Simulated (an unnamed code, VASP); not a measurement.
**Two plane-wave programs on BP**

File INCAR:

```
SYSTEM = BP
PREC = Accurate ; ENCUT = 450
EDIFF = 1E-7 ; ISMEAR = -1
SIGMA = 0.02 ; LREAL = .FALSE.
LASPH = .TRUE. ; NELM = 120
ALGO = Normal ; ISIF = 2
LWAVE = .FALSE. ; LCHARG = .FALSE.
GGA = PE ; IBRION = 2
NSW = 80 ; EDIFFG = -0.02
GGA_COMPAT = .FALSE. ; NELMIN = 4
```

File KPOINTS:

```
regular mesh
0
G
  10 10 10
  0 0 0
```

POSCAR

```
BP
1.0
    0.0000000000      2.2690000000      2.2690000000
    2.2690000000      0.0000000000      2.2690000000
    2.2690000000      2.2690000000      0.0000000000
B P
1 1
Direct
    0.0000000000      0.0000000000      0.0000000000
    0.2500000000      0.2500000000      0.2500000000
```

Input for the unnamed code:

```yaml
crystal:
  lattice:
    - [0.0, 2.269, 2.269]
    - [2.269, 0.0, 2.269]
    - [2.269, 2.269, 0.0]
  atoms:
    - { symbol: B, position: [0.0, 0.0, 0.0] }
    - { symbol: P, position: [0.25, 0.25, 0.25] }
kpoints:
  mp_grid: { grid: [10, 10, 10] }
scf:
  occupations: { method: fermi_dirac, width: 0.02 }
hamiltonian:
  xc: pbe
  pseudopotentials: { kind: paw, frozen_core: stored }
output:
  forces: true
  stress: true
  populations: true
  efg: { quadrupole_moments_barn: { B: 0.04059 } }
relax:
  f_tol: 0.02
  max_steps: 60
```

Alike in both runs: task relaxation of the atoms; functional PBE; k mesh 10 × 10 × 10; occupations fermi-dirac, width 0.02 eV; no spin polarisation.

|  | VASP | unnamed code |
| --- | --- | --- |
| version | VASP 6.6.1 | unnamed code |
| potentials or method | VASP PAW PBE potentials, release 64 (B, P) | plane-wave PAW, scalar-relativistic |
| plane-wave cutoff (eV) | 450 | 420 |
| valence electrons in the cell | 8 | 8 |

|  | VASP | unnamed code | unnamed code less VASP |
| --- | --- | --- | --- |
| gap on the k mesh at the Fermi level, each at its own relaxed structure (eV) | 1.24 | 1.24 | +0.004 |

The unnamed code's warnings: stress scf threshold loose.

Noted on VASP's run: the relaxation stopped at its first step, so nothing moved.

Run times:

- unnamed code: 1.9 s of wall time on 1 thread of an Intel Xeon Platinum 8259CL (Skylake/Cascade Lake), started by `dft run input.yaml --threads 1 --pin off --max-ram 3072MiB --backend cpu --events-out ev --progress --plain --runs-dir out`.

Each time is that of a single run on a host shared with other jobs, which can slow it. The unnamed code's time covers its whole relaxation. The unnamed code was a development build. These times show the scale of the cost.
